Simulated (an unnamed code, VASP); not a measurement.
Ir, level by level in two programs

```
CELL_PARAMETERS angstrom
2.73291 0.00000 0.00000
-1.36646 2.36677 0.00000
0.00000 0.00000 4.43234
ATOMIC_POSITIONS crystal
Ir 0.33333 0.66667 0.25000
Ir 0.66667 0.33333 0.75000
```

Single points on this cell with VASP 6.6.1 and the unnamed code. Each row is one pair of runs. Alike in all rows: spin: off; smearing: fermi-dirac, width 0.05 eV.

```csv
level,k mesh,"VASP's potentials, cutoff","unnamed code's potentials, cutoff","gap on the k mesh at the Fermi level (eV), VASP","gap on the k mesh at the Fermi level (eV), the unnamed code"
r2SCAN,11 × 11 × 6,"VASP PAW PBE potentials, release 64 (Ir_sv_GW), 620 eV","unnamed-code PAW, 500 eV",none,none
PBE0,6 × 6 × 4,"VASP PAW PBE potentials, release 64 (Ir_sv_GW), 420 eV","unnamed-code PAW, 420 eV",none,none
HSE06,6 × 6 × 4,"VASP PAW PBE potentials, release 64 (Ir), 520 eV","unnamed-code PAW, 420 eV",none,none
```

VASP's potentials hold 18 valence electrons a cell and the unnamed code's 34 in some rows, so a difference there can come from the potentials and not from the codes.

A gap of «none» marks a metal or a gap that the smearing closes.

The k mesh is coarse in some rows, so the values compare programs but aren't converged. Neither program's run includes spin-orbit coupling.

The unnamed code was a development build.
